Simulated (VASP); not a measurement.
# NbW2 (P4_2/mnm) in VASP: a series of runs, part 2 of 2

VASP 6.6.1.

## (3) Single point, PBE

This run uses another cell than the first one, of 21.07 Å³/atom.

Contents of INCAR:

```
ALGO = Fast
EDIFF = 1E-6
ENCUT = 520
GGA = PE
ISIF = 2
ISMEAR = 0
LASPH = T
LCHARG = F
LREAL = F
LWAVE = F
NBANDS = 50
NELM = 60
PREC = Accurate
SIGMA = 0.1
```

Contents of KPOINTS:

```
k-points
0
Gamma
  4 4 6
```

Contents of POSCAR:

```
NbW2
1.0
    6.6331690728      0.0000000000      0.0000000000
    0.0000000000      6.6331690728      0.0000000000
    0.0000000000      0.0000000000      2.8730749655
Nb W
2 4
Direct
    0.0000000000      0.0000000000      0.0000000000
    0.5000000000      0.5000000000      0.5000000000
    0.2656681324      0.2656681324      0.0000000000
    0.2343318676      0.7656681324      0.5000000000
    0.7343318676      0.7343318676      0.0000000000
    0.7656681324      0.2343318676      0.5000000000
```

Potentials or basis: VASP PAW PBE potentials, release 64 (Nb_sv, W_sv).

Command:

```bash
$ cat potpaw_PBE.64/Nb_sv/POTCAR potpaw_PBE.64/W_sv/POTCAR > POTCAR
$ mpirun -np 1 vasp_std > vasp.out
```

OUTCAR:

```text
EDIFF = 1E-6
   ENCUT = 520
   GGA = PE
   ISIF = 2
   ISMEAR = 0
   LASPH = T
   LREAL = F
   NELM = 60
   PREC = Accurate

 ion  position               nearest neighbor table
   1  0.000  0.000  0.000-   3 2.49   5 2.49   4 2.63   6 2.63   4 2.63   6 2.63
   2  0.500  0.500  0.500-   4 2.49   6 2.49   5 2.63   3 2.63   3 2.63   5 2.63
   3  0.266  0.266  0.000-   1 2.49   2 2.63   2 2.63
   4  0.234  0.766  0.500-   2 2.49   1 2.63   1 2.63
   5  0.734  0.734  0.000-   1 2.49   2 2.63   2 2.63
   6  0.766  0.234  0.500-   2 2.49   1 2.63   1 2.63

  LATTYP: Found a simple tetragonal cell.
 ALAT       =     6.6331690728
 C/A-ratio  =     0.4331376050

  Lattice vectors:

 A1 = (   6.6331690728,   0.0000000000,   0.0000000000)
 A2 = (   0.0000000000,   6.6331690728,   0.0000000000)
 A3 = (   0.0000000000,   0.0000000000,   2.8730749655)

Analysis of symmetry for initial positions (statically):
=====================================================================
 Subroutine PRICEL returns:
 Original cell was already a primitive cell.

 Routine SETGRP: Setting up the symmetry group for a
 simple tetragonal supercell.

 Subroutine GETGRP returns: Found 16 space group operations
 (whereof  8 operations were pure point group operations)
 out of a pool of 16 trial point group operations.

The static configuration has the point symmetry D_2h.
 The point group associated with its full space group is D_4h.

Analysis of symmetry for dynamics (positions and initial velocities):
=====================================================================
 Subroutine PRICEL returns:
 Original cell was already a primitive cell.

 Routine SETGRP: Setting up the symmetry group for a
 simple tetragonal supercell.

[... 130 lines left out ...]
   IMIX   =      4    mixing-type and parameters
     AMIX     =   0.40;   BMIX     =  1.00
     AMIX_MAG =   1.60;   BMIX_MAG =  1.00
  volume/ion in A,a.u.               =      21.07       142.18
  Fermi-wavevector in a.u.,A,eV,Ry     =   1.417152  2.678029 27.324848  2.008320
  Thomas-Fermi vector in A             =   2.538412
   LORBIT       =      0    0 simple, 1 ext, 2 COOP (PROOUT), +10 PAW based schemes
   GGA     = PE    functional components
   LHFCALC =     F    Hartree Fock is set to
   AEXX    =    0.0000 exact exchange contribution
   IVDW    =     0    specifies the selected vdW correction
   LEPSILON=     F    determine dielectric tensor
   LRPA    =     F    only Hartree local field effects (RPA)
 non-spin polarized calculation
 RMM-DIIS sequential band-by-band and
 Gauss-broadening in eV      SIGMA  =   0.10
  energy-cutoff  :      520.00
  volume of cell :      126.41
 maximum number of plane-waves:      3467
 NGX is ok and might be reduce to    50

 number of electron      82.0000014 magnetization

 Free energy of the ion-electron system (eV)
  ---------------------------------------------------
  ext. energy  EPLUGINS =         0.00000000
  ---------------------------------------------------
  free energy    TOTEN  =       -61.00412647 eV

  energy without entropy =      -60.97401367  energy(sigma->0) =      -60.98907007

 E-fermi :   8.0739     XC(G=0): -11.6692

 val. band max:        8.0716217896   @ k =   0.5000   0.5000   0.0000
 cond. band min:       8.0816219204   @ k =   0.2500   0.2500   0.0000
 fundamental gap:      0.0100001309
 Fermi energy:         8.0738869434

 k-point     1 :       0.0000    0.0000    0.0000
  band No.  band energies     occupation
      1     -66.1221      2.00000
      2     -66.1193      2.00000
      3     -66.1193      2.00000
      4     -66.1166      2.00000
      5     -46.2638      2.00000
      6     -46.2480      2.00000
[... 1261 lines left out ...]
     49      10.5457      0.00000
     50      10.5459      0.00000

------------------------ aborting loop because EDIFF is reached ----------------------------------------

  FORCE on cell =-STRESS in cart. coord.  units (eV):
  Direction    XX          YY          ZZ          XY          YZ          ZX
  --------------------------------------------------------------------------------------
  -------------------------------------------------------------------------------------
  Total        0.1621667      0.1621667     -0.0019195     -0.0000000      0.0000000      0.0000000
  in kB        2.0553377      2.0553377     -0.0243281     -0.0000000      0.0000000      0.0000000
  external PRESSURE =       1.3621158 kB  Pullay stress =       0.0000000 kB

 VOLUME and BASIS-vectors are now :
 -----------------------------------------------------------------------------
  energy-cutoff  :      520.00
  volume of cell :      126.41
      direct lattice vectors                 reciprocal lattice vectors
     6.633169073  0.000000000  0.000000000     0.150757502  0.000000000  0.000000000
     0.000000000  6.633169073  0.000000000     0.000000000  0.150757502  0.000000000
     0.000000000  0.000000000  2.873074965     0.000000000  0.000000000  0.348059139

 POSITION                                       TOTAL-FORCE (eV/Angst)
 -----------------------------------------------------------------------------------
      0.00000      0.00000      0.00000        -0.000000      0.000000      0.000000
      3.31658      3.31658      1.43654        -0.000000      0.000000      0.000000
      1.76222      1.76222      0.00000         0.015167      0.015167     -0.000000
      1.55436      5.07881      1.43654        -0.015167      0.015167     -0.000000
      4.87095      4.87095      0.00000        -0.015167     -0.015167      0.000000
      5.07881      1.55436      1.43654         0.015167     -0.015167      0.000000
 -----------------------------------------------------------------------------------
    total drift:                               -0.000000      0.000000     -0.000000

  FREE ENERGIE OF THE ION-ELECTRON SYSTEM (eV)
  ---------------------------------------------------
  free  energy   TOTEN  =       -61.0041264657 eV

  energy  without entropy=      -60.9740136675  energy(sigma->0) =      -60.98907007
```

It took 4.9 min on 1 thread of AMD EPYC 9R45 (Zen 5), shared host; peak memory 0.28 GiB.

What came out:

```yaml
Free_energy: -61.0041 eV
Pressure: 0.1 GPa
Largest_force: 0.021 eV/Å
Band_gap_on_the_k_mesh: zero (bands 41 and 42 overlap by 1.57 eV)
```

Forces in eV/Å, atoms in the order of the input:
```
Nb   0.000  0.000  0.000
Nb   0.000  0.000  0.000
W    0.015  0.015  0.000
W   -0.015  0.015  0.000
W   -0.015 -0.015  0.000
W    0.015 -0.015  0.000
```

Stress tensor (GPa, compression positive):
```
0.21 0.00 0.00
0.00 0.21 0.00
0.00 0.00 0.00
```

Caveat: the k points lie up to 0.36 Å⁻¹ apart, too coarse for converged energies and pressures of a metal; spin-orbit coupling is left out, which moves the levels of the heavy elements.

The gap in the log of VASP goes by the Fermi energy; the results here count the filled bands.